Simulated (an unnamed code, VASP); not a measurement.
## Rb4BaSe3: VASP beside the unnamed code

```
Rb Ba Se
1.0
     5.23738    0.00000    0.00000
    -2.61869    4.53570    0.00000
     0.00000    0.00000   12.80460
Rb Ba Se
4 1 3
Direct
  0.33333 0.66667 0.00000
  0.66667 0.33333 0.00000
  0.00000 0.00000 0.22041
  0.00000 0.00000 0.77959
  0.00000 0.00000 0.00000
  0.50000 0.00000 0.50000
  0.00000 0.50000 0.50000
  0.50000 0.50000 0.50000
```

Alike in both runs: task relaxation of cell and atoms; functional PBE; k mesh 3 × 3 × 1; occupations gaussian, width 0.15 eV; no spin polarisation.

|  | VASP | unnamed code |
| --- | --- | --- |
| version | VASP 6.6.1 | unnamed code |
| potentials or method | VASP PAW PBE potentials, release 64 (Rb_sv, Ba_sv, Se) | scalar-relativistic, plane waves, PAW |
| plane-wave cutoff (eV) | 600 | 420 |
| valence electrons in the cell | 64 | 94 |

The unnamed code gave:

| Item | Value |
| --- | --- |
| gap on the k mesh at the Fermi level, each at its own relaxed structure (eV) | none |
| relaxed volume (Å³/atom) | 54.91 |
| relaxed length of the cell vector where the two differ most in proportion (Å) | 11.953 |

Problem. Estimate VASP's values.

Solution. gap on the k mesh at the Fermi level, each at its own relaxed structure (eV): none; relaxed volume (Å³/atom): 63.50; relaxed length of the cell vector where the two differ most in proportion (Å): 13.376.

A gap of «none» marks a metal or a gap that the smearing closes. One of these differences is far larger than is usual between the two programs; its cause wasn't traced. VASP's potentials hold 64 valence electrons a cell and the unnamed code's 94, so a difference there can come from the potentials and not from the codes.

The k mesh is coarse, so the values compare programs but aren't converged. Neither program's run includes spin-orbit coupling. Noted on VASP's run: the volume moved by over 15 %.

Cost of the runs:

- unnamed code: 98 s of wall time on 1 thread of an Intel Xeon Platinum 8488C (Sapphire Rapids), started by `dft run input.yaml --threads 1 --pin off --max-ram 2560MiB --backend cpu --events-out ev --progress --plain --runs-dir out`.

Each time is that of a single run on a host shared with other jobs, which can slow it. The unnamed code's time covers its whole relaxation, of 13 steps. The unnamed code was a development build.
